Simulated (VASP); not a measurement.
# HfO2 (Fm-3m) in VASP: settings compared

HfO2 is run at these levels: r2SCAN, r2SCAN+rVV10; tasks: single point.

All numbers are computed with VASP 6.6.1; they aren't measurements. Logs are shortened: lines on timing, memory, paths and dates and some standing lists are left out, and cuts for length are marked.

## Step 1: The cell of the first run

It takes space group Fm-3m (No. 225, cubic). Conventional cell: a = 5.058 Å, b = 5.058 Å, c = 5.058 Å, α = 90.00°, β = 90.00°, γ = 90.00°. Within 2.9 Å of Hf (site symmetry m-3m) lie 8 O at 2.19 Å. O (site symmetry -43m) has 4 Hf at 2.19 Å and 6 O at 2.53 Å within 2.9 Å.

## Step 2: Single point, r2SCAN

POSCAR

```
HfO2
1.0
    0.0000000000      2.5291823190      2.5291823190
    2.5291823190      0.0000000000      2.5291823190
    2.5291823190      2.5291823190      0.0000000000
Hf O
1 2
Direct
    0.0000000000      0.0000000000      0.0000000000
    0.2500000000      0.2500000000      0.2500000000
    0.7500000000      0.7500000000      0.7500000000
```

INCAR.step1

```
SYSTEM = HfO2
PREC = Accurate ; ENCUT = 660
ISMEAR = -1 ; SIGMA = 0.05
LREAL = .False. ; LASPH = .True.
NELM = 120 ; NBANDS = 18
GGA = PE ; ALGO = Normal
EDIFF = 1E-5 ; LWAVE = .True.
LCHARG = .False. ; GGA_COMPAT = .False.
```

INCAR.step2

```
SYSTEM = HfO2
PREC = Accurate ; ENCUT = 660
EDIFF = 1E-6 ; ISMEAR = -1
SIGMA = 0.05 ; LREAL = .False.
LASPH = .True. ; NELM = 120
ALGO = Normal ; ISIF = 2
LWAVE = .False. ; LCHARG = .True.
METAGGA = R2SCAN ; LMIXTAU = .True.
LELF = .True. ; LVHAR = .True.
NBANDS = 18 ; ISTART = 1
GGA_COMPAT = .False.
```

KPOINTS

```
Automatic mesh
0
Gamma
  6 6 6
  0 0 0
```

Potentials or basis: VASP PAW PBE potentials, release 64 (Hf_pv, O).

Launch:

```bash
$ cat potpaw_PBE.64/Hf_pv/POTCAR potpaw_PBE.64/O/POTCAR > POTCAR
$ cp INCAR.step1 INCAR
$ mpirun -np 1 vasp_std > vasp.out
$ cp INCAR.step2 INCAR
$ mpirun -np 1 vasp_std > vasp.out
```

OUTCAR:

```text
SYSTEM = HfO2
   PREC = Accurate
   ENCUT = 660
   EDIFF = 1E-6
   ISMEAR = -1
   LREAL = .False.
   LASPH = .True.
   NELM = 120
   ISIF = 2
   METAGGA = R2SCAN
   ISTART = 1

 ion  position               nearest neighbor table
   1  0.000  0.000  0.000-   3 2.19   3 2.19   3 2.19   2 2.19   2 2.19   2 2.19   3 2.19   2 2.19

   2  0.250  0.250  0.250-   1 2.19   1 2.19   1 2.19   1 2.19
   3  0.750  0.750  0.750-   1 2.19   1 2.19   1 2.19   1 2.19

  LATTYP: Found a face centered cubic cell.
 ALAT       =     5.0583646380

  Lattice vectors:

 A1 = (   0.0000000000,   2.5291823190,   2.5291823190)
 A2 = (   2.5291823190,   0.0000000000,   2.5291823190)
 A3 = (   2.5291823190,   2.5291823190,   0.0000000000)

Analysis of symmetry for initial positions (statically):
=====================================================================
 Subroutine PRICEL returns:
 Original cell was already a primitive cell.

 Routine SETGRP: Setting up the symmetry group for a
 face centered cubic supercell.

 Subroutine GETGRP returns: Found 48 space group operations
 (whereof 48 operations were pure point group operations)
 out of a pool of 48 trial point group operations.

The static configuration has the point symmetry O_h .

Analysis of symmetry for dynamics (positions and initial velocities):
=====================================================================
 Subroutine PRICEL returns:
 Original cell was already a primitive cell.

 Routine SETGRP: Setting up the symmetry group for a
 face centered cubic supercell.

 Subroutine GETGRP returns: Found 48 space group operations
 (whereof 48 operations were pure point group operations)
 out of a pool of 48 trial point group operations.

The dynamic configuration has the point symmetry O_h .

 Subroutine INISYM returns: Found 48 space group operations
 (whereof 48 operations are pure point group operations),
 and found     1 'primitive' translations

----------------------------------------------------------------------------------------

                                     Primitive cell

  volume of cell :      32.3572

  direct lattice vectors                    reciprocal lattice vectors
     0.000000000  2.529182319  2.529182319    -0.197692351  0.197692351  0.197692351
     2.529182319  0.000000000  2.529182319     0.197692351 -0.197692351  0.197692351
     2.529182319  2.529182319  0.000000000     0.197692351  0.197692351 -0.197692351

  length of vectors
     3.576803937  3.576803937  3.576803937     0.342413197  0.342413197  0.342413197

  position of ions in fractional coordinates (direct lattice)
     0.000000000  0.000000000  0.000000000
     0.250000000  0.250000000  0.250000000
     0.750000000  0.750000000  0.750000000

  ion indices of the primitive-cell ions
   primitive index   ion index
                 1           1
                 2           2
                 3           3

----------------------------------------------------------------------------------------

 KPOINTS: Automatic mesh

Automatic generation of k-mesh.
 Grid dimensions read from file:
 generate k-points for:    6    6    6

 Generating k-lattice:

  Cartesian coordinates                     Fractional coordinates (reciprocal lattice)
    -0.032948725  0.032948725  0.032948725     0.166666667  0.000000000  0.000000000
     0.032948725 -0.032948725  0.032948725     0.000000000  0.166666667  0.000000000
     0.032948725  0.032948725 -0.032948725     0.000000000  0.000000000  0.166666667

  Length of vectors
     0.057068866  0.057068866  0.057068866

  Shift w.r.t. Gamma in fractional coordinates (k-lattice)
     0.000000000  0.000000000  0.000000000

 Subroutine IBZKPT returns following result:
 ===========================================

 Found     16 irreducible k-points:

 Following reciprocal coordinates:
            Coordinates               Weight
  0.000000  0.000000  0.000000      1.000000
  0.166667  0.000000  0.000000      8.000000
  0.333333  0.000000  0.000000      8.000000
  0.500000  0.000000  0.000000      4.000000
  0.166667  0.166667  0.000000      6.000000
  0.333333  0.166667  0.000000     24.000000
[... 8 lines left out ...]
 -0.333333  0.333333  0.166667     24.000000
 -0.333333  0.500000  0.166667     12.000000
   k-points           NKPTS =     16   k-points in BZ     NKDIM =     16   number of bands    NBANDS=     18
   number of dos      NEDOS =    301   number of ions     NIONS =      3
   total plane-waves  NPLWV =  27000
   dimension x,y,z NGX =    30 NGY =   30 NGZ =   30
   dimension x,y,z NGXF=    60 NGYF=   60 NGZF=   60
   ions per type =               1   2
   NGX,Y,Z   is equivalent  to a cutoff of  13.94, 13.94, 13.94 a.u.
   NGXF,Y,Z  is equivalent  to a cutoff of  27.89, 27.89, 27.89 a.u.
 SYSTEM =  HfO2
   PREC   = accura    normal or accurate (medium, high low for compatibility)
   ISTART =      1    job   : 0-new  1-cont  2-samecut
   ICHARG =      0    charge: 1-file 2-atom 10-const
   ISPIN  =      1    spin polarized calculation?
   LNONCOLLINEAR =      F non collinear calculations
   LSORBIT =      F    spin-orbit coupling
   LASPH  =      T    aspherical Exc in radial PAW
   ENCUT  =  660.0 eV  48.51 Ry    6.96 a.u.   7.49  7.49  7.49*2*pi/ulx,y,z
   NELM   =    120;   NELMIN=  2; NELMDL=  0     # of ELM steps
   EDIFF  = 0.1E-05   stopping-criterion for ELM
   LREAL  =      F    real-space projection
   EDIFFG = 0.1E-04   stopping-criterion for IOM
   NSW    =      0    number of steps for IOM
   IBRION =     -1    ionic relax: 0-MD 1-quasi-New 2-CG
   NFREE  =      0    steps in history (QN), initial steepest desc. (CG)
   ISIF   =      2    stress and relaxation
   ISYM   =      2    0-nonsym 1-usesym 2-fastsym
   POTIM  = 0.5000    time-step for ionic-motion
   TEBEG  =    0.0;   TEEND  =   0.0 temperature during run
   PSTRESS=    0.0 pullay stress
   NELECT =      22.0000    total number of electrons
   NUPDOWN=      -1.0000    fix difference up-down
   EMIN   =  10.00;   EMAX   =-10.00  energy-range for DOS
   EFERMI =   0.00;   METHOD = LEGACY
   ISMEAR =    -1;   SIGMA  =   0.05  broadening in eV -4-tet -1-fermi 0-gaus
   EFERMI_NEDOS =   21; number of points for ismear=-14 and -15
   IALGO  =     38    algorithm
   IMIX   =      4    mixing-type and parameters
     AMIX     =   0.40;   BMIX     =  1.00
     AMIX_MAG =   1.60;   BMIX_MAG =  1.00
  volume/ion in A,a.u.               =      10.79        72.79
  Fermi-wavevector in a.u.,A,eV,Ry     =   1.439546  2.720348 28.195259  2.072293
  Thomas-Fermi vector in A             =   2.558390
   LORBIT       =      0    0 simple, 1 ext, 2 COOP (PROOUT), +10 PAW based schemes
   METAGGA = R2SCAN    functional components
   LHFCALC =     F    Hartree Fock is set to
   AEXX    =    0.0000 exact exchange contribution
   IVDW    =     0    specifies the selected vdW correction
   LEPSILON=     F    determine dielectric tensor
   LRPA    =     F    only Hartree local field effects (RPA)
 non-spin polarized calculation
  energy-cutoff  :      660.00
  volume of cell :       32.36
 maximum number of plane-waves:      1267
 NGX is ok and might be reduce to    30
   NGX = 15   NGY = 15   NGZ = 15

 number of electron      21.9999998 magnetization

 Free energy of the ion-electron system (eV)
  ---------------------------------------------------
  ext. energy  EPLUGINS =         0.00000000
  ---------------------------------------------------
  free energy    TOTEN  =       -68.56013224 eV

  energy without entropy =      -68.56013224  energy(sigma->0) =      -68.56013224

 E-fermi :   4.9558     XC(G=0): -12.6176

 val. band max:        3.9645334392   @ k =   0.5000   0.5000   0.0000
 cond. band min:       8.2829389387   @ k =   0.5000   0.5000   0.0000
 fundamental gap:      4.3184054995
 Fermi energy:         4.9558391091

 k-point     1 :       0.0000    0.0000    0.0000
  band No.  band energies     occupation
      1     -26.6581      2.00000
      2     -26.6581      2.00000
      3     -26.6581      2.00000
      4     -15.8049      2.00000
      5     -12.7703      2.00000
      6      -1.5184      2.00000
[... 10 lines left out ...]
     17      15.0531      0.00000
     18      16.6767      0.00000

 k-point     2 :       0.1667    0.0000    0.0000
  band No.  band energies     occupation
      1     -26.7792      2.00000
      2     -26.6709      2.00000
      3     -26.6709      2.00000
      4     -15.4449      2.00000
      5     -13.0501      2.00000
      6      -1.2532      2.00000
[... 10 lines left out ...]
     17      14.6046      0.00000
     18      16.6744      0.00000

 k-point     3 :       0.3333    0.0000    0.0000
  band No.  band energies     occupation
      1     -27.0070      2.00000
      2     -26.6963      2.00000
      3     -26.6963      2.00000
      4     -14.7842      2.00000
      5     -13.4414      2.00000
      6      -0.7043      2.00000
[... 10 lines left out ...]
     17      14.2374      0.00000
     18      16.6547      0.00000

 k-point     4 :       0.5000    0.0000    0.0000
  band No.  band energies     occupation
      1     -27.1145      2.00000
      2     -26.7089      2.00000
      3     -26.7089      2.00000
      4     -14.5754      2.00000
      5     -13.4629      2.00000
      6      -0.4363      2.00000
[... 10 lines left out ...]
     17      13.9864      0.00000
     18      16.6615      0.00000

 k-point     5 :       0.1667    0.1667    0.0000
  band No.  band energies     occupation
      1     -26.7904      2.00000
      2     -26.6896      2.00000
      3     -26.6896      2.00000
      4     -15.3120      2.00000
      5     -13.1476      2.00000
      6      -1.2151      2.00000
[... 10 lines left out ...]
     17      14.4432      0.00000
     18      16.6726      0.00000

 k-point     6 :       0.3333    0.1667    0.0000
  band No.  band energies     occupation
      1     -26.9552      2.00000
      2     -26.7298      2.00000
      3     -26.7179      2.00000
      4     -14.6988      2.00000
      5     -13.5223      2.00000
      6      -0.8068      2.00000
[... 10 lines left out ...]
     17      14.4527      0.00000
     18      16.6702      0.00000

 k-point     7 :       0.5000    0.1667    0.0000
  band No.  band energies     occupation
      1     -27.0707      2.00000
      2     -26.7847      2.00000
      3     -26.7275      2.00000
      4     -14.3528      2.00000
      5     -13.6017      2.00000
      6      -0.8812      2.00000
[... 10 lines left out ...]
     17      15.0532      0.00000
     18      16.6650      0.00000

 k-point     8 :      -0.3333    0.1667    0.0000
  band No.  band energies     occupation
      1     -27.0330      2.00000
      2     -26.7970      2.00000
      3     -26.7091      2.00000
      4     -14.4181      2.00000
      5     -13.6085      2.00000
      6      -0.9883      2.00000
[... 10 lines left out ...]
     17      15.1786      0.00000
     18      16.6643      0.00000
[... 61 lines left out ...]
     17      16.4592      0.00000
     18      16.6791      0.00000

 k-point    12 :      -0.3333    0.3333    0.0000
  band No.  band energies     occupation
      1     -26.9839      2.00000
      2     -26.9498      2.00000
      3     -26.7432      2.00000
      4     -14.0341      2.00000
      5     -13.7476      2.00000
      6      -1.5539      2.00000
[... 10 lines left out ...]
     17      16.5824      0.00000
     18      16.6693      0.00000

 k-point    13 :       0.5000    0.5000    0.0000
  band No.  band energies     occupation
      1     -27.1468      2.00000
      2     -26.7830      2.00000
      3     -26.7829      2.00000
      4     -14.0688      2.00000
      5     -13.6323      2.00000
      6      -2.6073      2.00000
[... 10 lines left out ...]
     17      16.6706      0.00000
     18      18.1301      0.00000

 k-point    14 :       0.5000    0.3333    0.1667
  band No.  band energies     occupation
      1     -27.0167      2.00000
      2     -26.8306      2.00000
      3     -26.7386      2.00000
      4     -14.1751      2.00000
      5     -13.7736      2.00000
      6      -1.1068      2.00000
[... 10 lines left out ...]
     17      15.6189      0.00000
     18      16.6714      0.00000

 k-point    15 :      -0.3333    0.3333    0.1667
  band No.  band energies     occupation
      1     -27.0146      2.00000
      2     -26.9057      2.00000
      3     -26.7567      2.00000
      4     -14.0309      2.00000
      5     -13.7511      2.00000
      6      -1.1136      2.00000
[... 10 lines left out ...]
     17      16.4060      0.00000
     18      16.6682      0.00000

 k-point    16 :      -0.3333    0.5000    0.1667
  band No.  band energies     occupation
      1     -27.0588      2.00000
      2     -26.8769      2.00000
      3     -26.7845      2.00000
      4     -13.9550      2.00000
      5     -13.7369      2.00000
      6      -2.0003      2.00000
[... 10 lines left out ...]
     17      16.6698      0.00000
     18      17.6580      0.00000

------------------------ aborting loop because EDIFF is reached ----------------------------------------

  FORCE on cell =-STRESS in cart. coord.  units (eV):
  Direction    XX          YY          ZZ          XY          YZ          ZX
  --------------------------------------------------------------------------------------
  -------------------------------------------------------------------------------------
  Total       -0.8668257     -0.8668257     -0.8668257      0.0000000      0.0000000     -0.0000000
  in kB      -42.9212115    -42.9212115    -42.9212115      0.0000000      0.0000000     -0.0000000
  external PRESSURE =     -42.9212115 kB  Pullay stress =       0.0000000 kB

 VOLUME and BASIS-vectors are now :
 -----------------------------------------------------------------------------
  energy-cutoff  :      660.00
  volume of cell :       32.36
      direct lattice vectors                 reciprocal lattice vectors
     0.000000000  2.529182319  2.529182319    -0.197692351  0.197692351  0.197692351
     2.529182319  0.000000000  2.529182319     0.197692351 -0.197692351  0.197692351
     2.529182319  2.529182319  0.000000000     0.197692351  0.197692351 -0.197692351

 POSITION                                       TOTAL-FORCE (eV/Angst)
 -----------------------------------------------------------------------------------
      0.00000      0.00000      0.00000         0.000000      0.000000      0.000000
      1.26459      1.26459      1.26459        -0.000000     -0.000000     -0.000000
      3.79377      3.79377      3.79377         0.000000      0.000000     -0.000000
 -----------------------------------------------------------------------------------
    total drift:                                0.000000     -0.000000      0.000000

  FREE ENERGIE OF THE ION-ELECTRON SYSTEM (eV)
  ---------------------------------------------------
  free  energy   TOTEN  =       -68.5601322378 eV

  energy  without entropy=      -68.5601322378  energy(sigma->0) =      -68.56013224
```

Run time: 64 s. Hardware: 1 thread of Intel Xeon 8481C, shared host; peak memory 0.18 GiB.

What came out:

```yaml
Free_energy: -68.5601 eV
Pressure: -4.3 GPa
Band_gap_on_the_k_mesh: 4.32 eV
```

Caveat: the cell stands under tension; the PAW data sets were made with another functional, which shifts forces and pressure a little; spin-orbit coupling is left out, which moves the levels of the heavy elements.

## Step 3: Single point, r2SCAN+rVV10

POSCAR is that of step 2.

INCAR.step1

```
PREC = Accurate ; ENCUT = 660
ISMEAR = 0 ; SIGMA = 0.01
LREAL = F ; LASPH = T
NELM = 120 ; NBANDS = 18
GGA = PE ; ALGO = Normal
EDIFF = 1E-5 ; LWAVE = T
LCHARG = F ; GGA_COMPAT = F
```

INCAR.step2

```
PREC = Accurate ; ENCUT = 660
EDIFF = 1E-6 ; ISMEAR = 0
SIGMA = 0.01 ; LREAL = F
LASPH = T ; NELM = 120
ALGO = Normal ; ISIF = 2
LWAVE = F ; LCHARG = F
METAGGA = R2SCAN ; LMIXTAU = T
LUSE_VDW = T ; IVDW_NL = 2
BPARAM = 11.95 ; CPARAM = 0.0093
NBANDS = 18 ; ISTART = 1
GGA_COMPAT = F
```

KPOINTS

```
Automatic mesh
0
Gamma
  6 6 6
```

Potentials or basis: VASP PAW PBE potentials, release 64 (Hf_pv, O).

Launch:

```bash
$ cat potpaw_PBE.64/Hf_pv/POTCAR potpaw_PBE.64/O/POTCAR > POTCAR
$ cp INCAR.step1 INCAR
$ mpirun -np 1 vasp_std > vasp.out
$ cp INCAR.step2 INCAR
$ mpirun -np 1 vasp_std > vasp.out
```

It took 99 s on 1 thread of Intel Xeon 8481C, shared host; peak memory 0.28 GiB.

The run converged. Its results:

| Item | Value |
| --- | --- |
| Free energy | -68.0765 eV |
| Pressure | -5.7 GPa |
| Band gap on the k mesh | 4.28 eV |

Levels at points of the mesh, in eV from the valence-band top:
| k point | band 7 | band 8 | band 9 | band 10 | band 11 | band 12 | band 13 | band 14 | band 15 | band 16 |
| --- | --- | --- | --- | --- | --- | --- | --- | --- | --- | --- |
| (0.00, 0.00, 0.00) | -5.49 | -5.49 | -0.64 | -0.64 | -0.64 | 4.41 | 4.41 | 6.43 | 11.10 | 11.10 |
| (0.50, 0.00, 0.00) | -4.41 | -3.09 | -2.84 | -1.91 | -1.91 | 5.11 | 5.11 | 7.56 | 9.53 | 10.03 |
| (0.50, 0.50, 0.00) | -3.60 | -3.60 | -1.56 | -1.56 | 0.00 | 4.28 | 6.04 | 7.24 | 8.74 | 8.74 |

Caveat: the cell stands under tension; the PAW data sets were made with another functional, which shifts forces and pressure a little; spin-orbit coupling is left out, which moves the levels of the heavy elements. A k mesh can miss the band edges.

## Step 4: Single point, r2SCAN

POSCAR is that of step 3.

INCAR.step1

```
SYSTEM = HfO2
PREC = Accurate
ENCUT = 660
ISMEAR = 1
SIGMA = 0.5
LREAL = .FALSE.
LASPH = .TRUE.
NELM = 120
NBANDS = 18
GGA = PE
ALGO = Normal
EDIFF = 1E-5
LWAVE = .TRUE.
LCHARG = .FALSE.
GGA_COMPAT = .FALSE.
```

INCAR.step2

```
SYSTEM = HfO2
PREC = Accurate
ENCUT = 660
EDIFF = 1E-6
ISMEAR = 1
SIGMA = 0.5
LREAL = .FALSE.
LASPH = .TRUE.
NELM = 120
ALGO = Normal
ISIF = 2
LWAVE = .FALSE.
LCHARG = .FALSE.
METAGGA = R2SCAN
LMIXTAU = .TRUE.
NBANDS = 18
ISTART = 1
GGA_COMPAT = .FALSE.
```

KPOINTS

```
Automatic mesh
0
G
  6 6 6
  0 0 0
```

Launch:

```bash
$ cat potpaw_PBE.64/Hf_pv/POTCAR potpaw_PBE.64/O/POTCAR > POTCAR
$ cp INCAR.step1 INCAR
$ mpirun -np 1 vasp_std > vasp.out
$ cp INCAR.step2 INCAR
$ mpirun -np 1 vasp_std > vasp.out
```

It took 67 s on 1 thread of Intel Xeon (Emerald Rapids), shared host; peak memory 0.17 GiB.

Results (log left out):

| Item | Value |
| --- | --- |
| Free energy | -68.5555 eV |
| Pressure | -4.3 GPa |
| Band gap on the k mesh | 4.32 eV |

Levels at points of the mesh, in eV from the valence-band top:
```csv
k point,band 9,band 10,band 11,band 12,band 13,band 14
"(0.00, 0.00, 0.00)",-0.64,-0.64,-0.64,4.43,4.43,6.53
"(0.50, 0.00, 0.00)",-2.82,-1.90,-1.90,5.13,5.13,7.56
"(0.50, 0.50, 0.00)",-1.56,-1.56,0.00,4.32,6.05,7.24
```

Caveat: the cell stands under tension; the PAW data sets were made with another functional, which shifts forces and pressure a little; spin-orbit coupling is left out, which moves the levels of the heavy elements. r2SCAN opens gaps a little over a GGA but as a rule still falls short of measured ones.

## Step 5: The runs side by side

| level | smearing | gap on the mesh (eV) | pressure (GPa) |
| --- | --- | --- | --- |
| r2SCAN | fermi-dirac 0.05 eV | 4.32 | -4.3 |
| r2SCAN+rVV10 | gaussian 0.01 eV | 4.28 | -5.7 |
| r2SCAN | methfessel-paxton 0.5 eV | 4.32 | -4.3 |

Alike in all rows: task single point; potentials or basis VASP PAW PBE potentials, release 64 (Hf_pv, O); no spin polarisation; cell as given; k mesh 6 × 6 × 6; cutoff (eV) 660.

On the cell as given the gap runs from 4.28 eV (r2SCAN+rVV10) to 4.32 eV (r2SCAN). The pressure there spans -5.7 GPa (r2SCAN+rVV10) to -4.3 GPa (r2SCAN); a positive pressure means that this level wants a larger cell, a negative one a smaller.

Caveats: the cell stands under tension; the PAW data sets were made with another functional, which shifts forces and pressure a little; spin-orbit coupling is left out, which moves the levels of the heavy elements.

Absolute energies hang on the potentials; compare differences alone.
